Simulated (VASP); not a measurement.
# C (Fmmm) in VASP: a series of runs, part 2 of 2

VASP 6.6.1. Earlier steps stand in the parts before.

## 3. Single point, PBE (strain along c alone, the other axes held: -2.0 %, then relaxed in part)

INCAR reads:

```
PREC = Accurate
ENCUT = 520
EDIFF = 1E-6
ISMEAR = 0
SIGMA = 0.1
LREAL = False
LASPH = True
NELM = 60
ALGO = Normal
ISIF = 2
LWAVE = False
LCHARG = False
GGA = PE
NBANDS = 26
```

KPOINTS reads:

```
Automatic mesh
0
Gamma
  14 8 4
```

POSCAR reads:

```
C
1.0
    2.4665773906      0.0000000000      0.0000000000
    0.0000000000      4.2720832870      0.0000000000
    0.0000000000      0.0000000000      8.3569888925
C
8
Direct
    0.5000000000      0.6666087842      0.5000000000
    0.0000000000      0.8333912158      0.5000000000
    0.5000000000      0.1666087842      0.0000000000
    0.0000000000      0.3333912158      0.0000000000
    0.0000000000      0.6666087842      0.0000000000
    0.5000000000      0.8333912158      0.0000000000
    0.0000000000      0.1666087842      0.5000000000
    0.5000000000      0.3333912158      0.5000000000
```

Potentials or basis: VASP PAW PBE potentials, release 64 (C).

Run with:

```sh
$ cat potpaw_PBE.64/C/POTCAR > POTCAR
$ mpirun -np 1 vasp_std > vasp.out
```

Run time: 1.8 min. Hardware: 1 thread of AMD EPYC 9R45 (Zen 5), shared host; peak memory 0.27 GiB.

It converged, with:

| Property | Result |
| --- | --- |
| Free energy | -73.8112 eV |
| Pressure | 0.4 GPa |

Stress tensor (GPa, compression positive):
```
0.71 0.00 0.00
0.00 0.35 0.00
0.00 0.00 0.07
```

Caveat: the cell differs from its parent crystal (strain along c alone, the other axes held: -2.0 %, then relaxed in part); this functional lacks dispersion, which binds layers or chains, so the pressure and a relaxed spacing across them are unreliable.

## 4. Single point, PBE (strain along c alone, the other axes held: -1.0 %, then relaxed in part)

INCAR reads:

```
SYSTEM = C
PREC = Accurate
ENCUT = 520
EDIFF = 1E-6
ISMEAR = 0
SIGMA = 0.1
LREAL = .FALSE.
LASPH = .TRUE.
NELM = 60
ALGO = Normal
ISIF = 2
LWAVE = .FALSE.
LCHARG = .FALSE.
GGA = PE
NBANDS = 26
```

KPOINTS reads:

```
regular mesh
0
G
  14 8 4
  0 0 0
```

Changes to POSCAR since step 3:

```diff
@@ -4,3 +4,3 @@
     0.0000000000      4.2720832870      0.0000000000
-    0.0000000000      0.0000000000      8.3569888925
+    0.0000000000      0.0000000000      8.4422642893
 C
```

Run with:

```sh
$ cat potpaw_PBE.64/C/POTCAR > POTCAR
$ mpirun -np 1 vasp_std > vasp.out
```

Run time: 1.8 min. Hardware: 1 thread of AMD EPYC 9R45 (Zen 5), shared host; peak memory 0.27 GiB.

It converged, with:

- Free energy: -73.8120 eV
- Pressure: 0.4 GPa

Stress tensor (GPa, compression positive):
```
0.71 0.00 0.00
0.00 0.35 0.00
0.00 0.00 0.04
```

Caveat: the cell differs from its parent crystal (strain along c alone, the other axes held: -1.0 %, then relaxed in part); this functional lacks dispersion, which binds layers or chains, so the pressure and a relaxed spacing across them are unreliable.

## 5. Single point, PBE

This run uses another cell than the first one, of 11.23 Å³/atom.

INCAR reads:

```
PREC = Accurate
ENCUT = 520
EDIFF = 1E-7
ISMEAR = 0
SIGMA = 0.1
LREAL = False
LASPH = True
NELM = 100
ALGO = Normal
ISIF = 2
LWAVE = False
LCHARG = False
GGA = PE
NBANDS = 26
```

KPOINTS reads:

```
regular mesh
0
Gamma
  14 8 4
```

POSCAR reads:

```
C
1.0
    2.4665773906      0.0000000000      0.0000000000
    0.0000000000      4.2720832870      0.0000000000
    0.0000000000      0.0000000000      8.5275396862
C
8
Direct
    0.5000000000      0.6666682178      0.5000000000
    0.0000000000      0.8333317822      0.5000000000
    0.5000000000      0.1666682178      0.0000000000
    0.0000000000      0.3333317822      0.0000000000
    0.0000000000      0.6666682178      0.0000000000
    0.5000000000      0.8333317822      0.0000000000
    0.0000000000      0.1666682178      0.5000000000
    0.5000000000      0.3333317822      0.5000000000
```

Run with:

```sh
$ cat potpaw_PBE.64/C/POTCAR > POTCAR
$ mpirun -np 1 vasp_std > vasp.out
```

Run time: 1.8 min. Hardware: 1 thread of AMD EPYC 9R45 (Zen 5), shared host; peak memory 0.28 GiB.

Results (log left out):

* Free energy: -73.8125 eV
* Pressure: 0.4 GPa
* Largest force: 0.028 eV/Å

Forces on the atoms (eV/Å):
```
C    0.000 -0.028  0.000
C    0.000  0.028  0.000
C    0.000 -0.028  0.000
C    0.000  0.028  0.000
C    0.000 -0.028  0.000
C    0.000  0.028  0.000
C    0.000 -0.028  0.000
C    0.000  0.028  0.000
```

Stress tensor (GPa, compression positive):
```
0.75 0.00 0.00
0.00 0.31 0.00
0.00 0.00 0.00
```

Caveat: this functional lacks dispersion, which binds layers or chains, so the pressure and a relaxed spacing across them are unreliable.

## 6. Single point, PBE (strain along c alone, the other axes held: +1.0 %, then relaxed in part)

INCAR reads:

```
SYSTEM = C
  PREC = Accurate
  ENCUT = 520
  EDIFF = 1E-6
  ISMEAR = 0
  SIGMA = 0.1
  LREAL = .False.
  LASPH = .True.
  NELM = 100
  ALGO = Normal
  ISIF = 2
  LWAVE = .False.
  LCHARG = .False.
  GGA = PE
  NBANDS = 26
```

KPOINTS reads:

```
Automatic mesh
0
Gamma
  14 8 4
  0 0 0
```

POSCAR reads:

```
C
1.0
    2.4665773906      0.0000000000      0.0000000000
    0.0000000000      4.2720832870      0.0000000000
    0.0000000000      0.0000000000      8.6128150831
C
8
Direct
    0.5000000000      0.6666084093      0.5000000000
    0.0000000000      0.8333915907      0.5000000000
    0.5000000000      0.1666084093      0.0000000000
    0.0000000000      0.3333915907      0.0000000000
    0.0000000000      0.6666084093      0.0000000000
    0.5000000000      0.8333915907      0.0000000000
    0.0000000000      0.1666084093      0.5000000000
    0.5000000000      0.3333915907      0.5000000000
```

Potentials or basis: VASP PAW PBE potentials, release 64 (C).

Run with:

```sh
$ cat potpaw_PBE.64/C/POTCAR > POTCAR
$ mpirun -np 1 vasp_std > vasp.out
```

OUTCAR:

```text
SYSTEM = C
   PREC = Accurate
   ENCUT = 520
   EDIFF = 1E-6
   ISMEAR = 0
   LREAL = .False.
   LASPH = .True.
   NELM = 100
   ISIF = 2
   GGA = PE

 ion  position               nearest neighbor table
   1  0.500  0.667  0.500-   8 1.42   2 1.42   2 1.42
   2  0.000  0.833  0.500-   7 1.42   1 1.42   1 1.42
   3  0.500  0.167  0.000-   6 1.42   4 1.42   4 1.42
   4  0.000  0.333  0.000-   5 1.42   3 1.42   3 1.42
   5  0.000  0.667  0.000-   4 1.42   6 1.42   6 1.42
[... 924 lines left out ...]
  Total        0.3944933      0.2016767     -0.0086286     -0.0000000      0.0000000      0.0000000
  in kB        6.9641899      3.5603016     -0.1523243     -0.0000000      0.0000000      0.0000000
  external PRESSURE =       3.4573891 kB  Pullay stress =       0.0000000 kB

 VOLUME and BASIS-vectors are now :
 -----------------------------------------------------------------------------
  energy-cutoff  :      520.00
  volume of cell :       90.76
      direct lattice vectors                 reciprocal lattice vectors
     2.466577391  0.000000000  0.000000000     0.405420079  0.000000000  0.000000000
     0.000000000  4.272083287  0.000000000     0.000000000  0.234077833  0.000000000
     0.000000000  0.000000000  8.612815083     0.000000000  0.000000000  0.116106057

 POSITION                                       TOTAL-FORCE (eV/Angst)
 -----------------------------------------------------------------------------------
      1.23329      2.84781      4.30641        -0.000000      0.000005     -0.000000
      0.00000      3.56032      4.30641         0.000000     -0.000005     -0.000000
      1.23329      0.71177      0.00000        -0.000000      0.000005     -0.000000
      0.00000      1.42428      0.00000        -0.000000     -0.000005     -0.000000
      0.00000      2.84781      0.00000         0.000000      0.000005     -0.000000
      1.23329      3.56032      0.00000         0.000000     -0.000005      0.000000
      0.00000      0.71177      4.30641         0.000000      0.000005      0.000000
      1.23329      1.42428      4.30641        -0.000000     -0.000005      0.000000
 -----------------------------------------------------------------------------------
    total drift:                                0.000000      0.000000      0.000000

  FREE ENERGIE OF THE ION-ELECTRON SYSTEM (eV)
  ---------------------------------------------------
  free  energy   TOTEN  =       -73.8129358243 eV

  energy  without entropy=      -73.8129347606  energy(sigma->0) =      -73.81293529
```

stdout:

```text
POSCAR found type information on POSCAR C
 POSCAR found :  1 types and       8 ions
 scaLAPACK will be used
 LDA part: xc-table for (Slater+PW92), standard interpolation
 POSCAR, INCAR and KPOINTS ok, starting setup
 FFT: planning ... GRIDC
 FFT: planning ... GRID_SOFT
 FFT: planning ... GRID
 WAVECAR not read
 entering main loop
```

Wall time 3.2 min (1 thread of Intel Xeon Platinum 8259CL at 2.50GHz (Skylake/Cascade Lake), shared host); peak memory 0.31 GiB.

Results:

| Quantity | Value |
| --- | --- |
| Free energy | -73.8129 eV |
| Pressure | 0.3 GPa |

Stress tensor (GPa, compression positive):
```
 0.70  0.00  0.00
 0.00  0.36  0.00
 0.00  0.00 -0.02
```

Caveat: the cell differs from its parent crystal (strain along c alone, the other axes held: +1.0 %, then relaxed in part); this functional lacks dispersion, which binds layers or chains, so the pressure and a relaxed spacing across them are unreliable.

## 7. Summary

| cell | pressure (GPa) |
| --- | --- |
| a = 2.467, b = 4.272, c = 8.272 Å, 8 atoms | 0.4 |
| a = 2.467, b = 4.272, c = 8.357 Å, 8 atoms | 0.4 |
| a = 2.467, b = 4.272, c = 8.442 Å, 8 atoms | 0.4 |
| a = 2.467, b = 4.272, c = 8.528 Å, 8 atoms | 0.4 |
| a = 2.467, b = 4.272, c = 8.613 Å, 8 atoms | 0.3 |

Alike in all rows: task single point; level PBE; potentials or basis VASP PAW PBE potentials, release 64 (C); no spin polarisation; k mesh 14 × 8 × 4; cutoff (eV) 520; smearing gaussian 0.1 eV.

Caveats: this functional lacks dispersion, which binds layers or chains, so the pressure and a relaxed spacing across them are unreliable.

Absolute energies hang on the potentials; compare differences alone.
